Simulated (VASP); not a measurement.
# SbS5 (F-43m) in VASP: notebook, part 3 of 3

VASP 6.6.1. Earlier steps stand in the parts before.

### 6 Relaxation of cell and atoms, PBE

This run uses another cell than the first one, of 34.27 Å³/atom.

The input, INCAR:

```
SYSTEM = SbS5
ALGO = Normal
EDIFF = 1E-7
EDIFFG = -0.01
ENCUT = 600
GGA = PE
IBRION = 2
ISIF = 3
ISMEAR = 0
LASPH = .True.
LCHARG = .False.
LREAL = .False.
LWAVE = .False.
NELM = 80
NSW = 100
PREC = Accurate
SIGMA = 0.1
```

The input, KPOINTS:

```
k-points
0
Gamma
  8 8 8
  0 0 0
```

The input, POSCAR:

```
SbS5
1.0
    0.0000000000      4.6848310058      4.6848310058
    4.6848310058      0.0000000000      4.6848310058
    4.6848310058      4.6848310058      0.0000000000
Sb S
1 5
Direct
    0.2500000000      0.2500000000      0.2500000000
    0.1004288089      0.6987135734      0.1004288089
    0.1004288089      0.1004288089      0.1004288089
    0.6987135734      0.1004288089      0.1004288089
    0.1004288089      0.1004288089      0.6987135734
    0.7500000000      0.7500000000      0.7500000000
```

Potentials or basis: VASP PAW PBE potentials, release 64 (Sb, S).

On the command line:

```
> cat potpaw_PBE.64/Sb/POTCAR potpaw_PBE.64/S/POTCAR > POTCAR
> mpirun -np 1 vasp_std > vasp.out
```

OUTCAR:

```text
SYSTEM = SbS5
   EDIFF = 1E-7
   EDIFFG = -0.01
   ENCUT = 600
   GGA = PE
   IBRION = 2
   ISIF = 3
   ISMEAR = 0
   LASPH = .True.
   LREAL = .False.
   NELM = 80
   NSW = 100
   PREC = Accurate

 ion  position               nearest neighbor table
   1  0.250  0.250  0.250-   3 2.43   2 2.43   4 2.43   5 2.43
   2  0.100  0.699  0.100-   1 2.43   3 2.66   4 2.66   5 2.66
   3  0.100  0.100  0.100-   1 2.43   2 2.66   4 2.66   5 2.66
   4  0.699  0.100  0.100-   1 2.43   2 2.66   3 2.66   5 2.66
   5  0.100  0.100  0.699-   1 2.43   2 2.66   3 2.66   4 2.66
   6  0.750  0.750  0.750-

  LATTYP: Found a face centered cubic cell.
 ALAT       =     9.3696620116

  Lattice vectors:

 A1 = (   0.0000000000,   4.6848310058,   4.6848310058)
 A2 = (   4.6848310058,   0.0000000000,   4.6848310058)
 A3 = (   4.6848310058,   4.6848310058,   0.0000000000)

Analysis of symmetry for initial positions (statically):
=====================================================================
 Subroutine PRICEL returns:
 Original cell was already a primitive cell.

 Routine SETGRP: Setting up the symmetry group for a
 face centered cubic supercell.

[... 182 lines left out ...]
  --------------------------------------------------------------------------------------
  -------------------------------------------------------------------------------------
  Total        0.2292582      0.2292582      0.2292582     -0.0000000      0.0000000      0.0000000
  in kB        1.7861739      1.7861739      1.7861739     -0.0000000      0.0000000      0.0000000
  external PRESSURE =       1.7861739 kB  Pullay stress =       0.0000000 kB
[... 147 lines left out ...]
--------------------------------------- Ionic step        5  -------------------------------------------

 number of electron      35.0000000 magnetization

 Free energy of the ion-electron system (eV)
  ---------------------------------------------------
  ext. energy  EPLUGINS =         0.00000000
  ---------------------------------------------------
  free energy    TOTEN  =       -17.99183812 eV

  energy without entropy =      -17.92611601  energy(sigma->0) =      -17.95897706

 E-fermi :   0.6986     XC(G=0):  -7.2758

 val. band max:        0.6930156503   @ k =   0.5000   0.3750   0.0000
 cond. band min:       0.7015365768   @ k =   0.3750   0.2500   0.1250
 fundamental gap:      0.0085209264
 Fermi energy:         0.6986403323

 k-point     1 :       0.0000    0.0000    0.0000
  band No.  band energies     occupation
      1     -13.8611      2.00000
      2     -11.1122      2.00000
      3     -11.1122      2.00000
      4     -11.1122      2.00000
      5      -9.7053      2.00000
      6      -9.2226      2.00000
[... 565 lines left out ...]
     20       0.9612      0.00021
     21       2.6457      0.00000

 [... further k-points ...]

------------------------ aborting loop because EDIFF is reached ----------------------------------------

  FORCE on cell =-STRESS in cart. coord.  units (eV):
  Direction    XX          YY          ZZ          XY          YZ          ZX
  --------------------------------------------------------------------------------------
  -------------------------------------------------------------------------------------
  Total        0.0068775      0.0068775      0.0068775     -0.0000000      0.0000000      0.0000000
  in kB        0.0534318      0.0534318      0.0534318     -0.0000000      0.0000000      0.0000000
  external PRESSURE =       0.0534318 kB  Pullay stress =       0.0000000 kB
[... 21 lines left out ...]
  FREE ENERGIE OF THE ION-ELECTRON SYSTEM (eV)
  ---------------------------------------------------
  free  energy   TOTEN  =       -17.9918381234 eV

  energy  without entropy=      -17.9261160064  energy(sigma->0) =      -17.95897706

 reached required accuracy - stopping structural energy minimisation
```

CONTCAR:

```text
SbS5
   1.00000000000000
    -0.0000000000000000    4.6892534329144597    4.6892534329144597
     4.6892534329144597    0.0000000000000000    4.6892534329144597
     4.6892534329144597    4.6892534329144597    0.0000000000000000
  Sb              S
     1     5
Direct
     0.2500000000000000    0.2500000000000000    0.2500000000000000
     0.0996537098830613    0.7010388704508108    0.0996537098830613
     0.0996537098830613    0.0996537098830613    0.0996537098830613
     0.7010388704508108    0.0996537098830613    0.0996537098830613
     0.0996537098830613    0.0996537098830613    0.7010388704508108
     0.7500000000000000    0.7500000000000000    0.7500000000000000

  0.00000000E+00  0.00000000E+00  0.00000000E+00
  0.00000000E+00  0.00000000E+00  0.00000000E+00
  0.00000000E+00  0.00000000E+00  0.00000000E+00
  0.00000000E+00  0.00000000E+00  0.00000000E+00
  0.00000000E+00  0.00000000E+00  0.00000000E+00
  0.00000000E+00  0.00000000E+00  0.00000000E+00
```

Run time: 7.8 min. Hardware: 1 thread of AMD EPYC 9R45 (Zen 5), shared host; peak memory 0.46 GiB.

Results:

```
Free energy                           : -17.9918 eV
Relaxed volume                        : 34.37 Å³/atom
Relaxed cell                          : a = 6.632 Å, b = 6.632 Å, c = 6.632 Å, α = 60.00°, β = 60.00°, γ = 60.00°
Space group after relaxing (to 0.1 Å) : F-43m (No. 216)
Energy gained by relaxing             : 0.4 meV/atom
Ionic steps                           : 5
Pressure after relaxing               : 0.0 GPa
Largest force after relaxing          : 0.005 eV/Å
Band gap on the k mesh                : zero (an odd number of electrons rules out a gap without spin polarisation)
```

Forces in eV/Å, atoms in the order of the input:
```
Sb   0.000  0.000  0.000
S   -0.003  0.003 -0.003
S    0.003  0.003  0.003
S    0.003 -0.003 -0.003
S   -0.003 -0.003  0.003
S    0.000  0.000  0.000
```

The path:
| step | energy change (eV) | largest force (eV/Å) | pressure (GPa) | volume (Å³) |
| --- | --- | --- | --- | --- |
| 1 | 0.0000 | 0.0896 | 0.18 | 205.64 |
| 2 | -0.0017 | 0.0465 | -0.03 | 206.78 |
| 3 | -0.0018 | 0.0337 | -0.09 | 207.14 |
| 4 | -0.0022 | 0.0188 | -0.05 | 206.78 |
| 5 | -0.0024 | 0.0051 | 0.01 | 206.22 |

Final structure:
```xyz
6
Lattice="0.0000 4.6893 4.6893 4.6893 0.0000 4.6893 4.6893 4.6893 0.0000" Properties=species:S:1:pos:R:3 pbc="T T T"
Sb    2.3446    2.3446    2.3446
S     3.7547    0.9346    3.7547
S     0.9346    0.9346    0.9346
S     0.9346    3.7547    3.7547
S     3.7547    3.7547    0.9346
S     7.0339    7.0339    7.0339
```

Caveat: spin-orbit coupling is left out, which moves the levels of the heavy elements; an odd number of electrons without spin polarisation forces a metal; a magnetic or distorted state may lie lower.

### 7 Overview

| task | cell | k mesh | cutoff (eV) | gap on the mesh (eV) | pressure (GPa) | relaxed volume (Å³/atom) | largest force (eV/Å) |
| --- | --- | --- | --- | --- | --- | --- | --- |
| single point | a = 6.302 Å, angles 60.0°, 6 atoms, atomic positions A | 4 × 4 × 4 | 520 | none | 7.1 | - | 2.46 |
| single point | a = 6.625 Å, angles 60.0°, 6 atoms, atomic positions B | 4 × 4 × 4 | 520 | none | 0.0 | - | 0.01 |
| single point | a = 6.632 Å, angles 60.0°, 6 atoms, atomic positions C | 8 × 8 × 8 | 520 | none | 0.0 | - | - |
| relaxation of cell and atoms | relaxed from a = 6.302 Å, angles 60.0°, 6 atoms, atomic positions A | 4 × 4 × 4 | 600 | none | 0.1 | 34.18 | 0.02 |
| relaxation of cell and atoms | relaxed from a = 6.625 Å, angles 60.0°, 6 atoms, atomic positions B | 8 × 8 × 8 | 600 | none | 0.0 | 34.37 | 0.01 |

Alike in all rows: level PBE; potentials or basis VASP PAW PBE potentials, release 64 (Sb, S); no spin polarisation; smearing gaussian 0.1 eV.

Caveats: spin-orbit coupling is left out, which moves the levels of the heavy elements; an odd number of electrons without spin polarisation forces a metal; a magnetic or distorted state may lie lower; the cell stands under pressure (at least some runs); the volume moved by over 15 % at a fixed basis, so the end points are rough (at least some runs).

Total energies depend on the potentials used, so only differences within one code and one set of settings carry meaning.

The gap in the log of VASP goes by the Fermi energy; the results here count the filled bands.